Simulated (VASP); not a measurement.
Wanted: the native input for a VASP 6.6.1 run.

| Property | Result |
| --- | --- |
| Task | single point |
| Functional | PBEsol |
| Potentials or basis | VASP PAW PBE potentials, release 64 (Zr_sv, B) |
| Cutoff | 520 eV |
| k mesh | 18 × 18 × 12 |
| Occupations | gaussian, width 0.15 eV |
| Spin | no spin polarisation |
| Dipole correction | no |
| Further INCAR settings | ALGO = Normal; EDIFF = 1e-06; NBANDS = 16 |

The structure of ZrB2 lies in POSCAR:

```
ZrB2
1.0
    3.0683079337      0.0000000000      0.0000000000
   -1.5341539669      2.6572326172      0.0000000000
    0.0000000000      0.0000000000      3.4105594104
Zr B
1 2
Direct
    0.0000000000      0.0000000000      0.0000000000
    0.3333333333      0.6666666667      0.5000000000
    0.6666666667      0.3333333333      0.5000000000
```

The input as run:

INCAR

```
PREC     = Accurate       # precision mode
ENCUT    = 520            # plane-wave cutoff, eV
EDIFF    = 1E-6           # SCF threshold, eV
ISMEAR   = 0              # smearing method
SIGMA    = 0.15           # smearing width, eV
LREAL    = False          # projectors in reciprocal space
LASPH    = True           # aspherical terms in the spheres
NELM     = 60             # most SCF steps
ALGO     = Normal         # electronic algorithm
ISIF     = 2              # what is computed and relaxed
LWAVE    = False          # write WAVECAR
LCHARG   = True           # write CHGCAR
GGA      = PS             # functional
LELF     = True           # ELF
LVHAR    = True         
NBANDS   = 16             # bands
```

KPOINTS

```
Automatic mesh
0
Gamma
  18 18 12
```

Potentials or basis: VASP PAW PBE potentials, release 64 (Zr_sv, B).

Command:

```console
$ cat potpaw_PBE.64/Zr_sv/POTCAR potpaw_PBE.64/B/POTCAR > POTCAR
$ mpirun -np 1 vasp_std > vasp.out
```

Results of the run:

```json
{"Pressure": "25.0 GPa", "Band gap on the k mesh": "zero (bands 9 and 10 overlap by 1.36 eV)"}
```

Caveat: the cell stands under pressure; the PAW data sets were made with another functional, which shifts forces and pressure a little.

Wall time 37 s on 1 thread of Intel(R) Xeon(R) 6975P-C (Granite Rapids), on a shared host, peak memory 0.23 GiB.
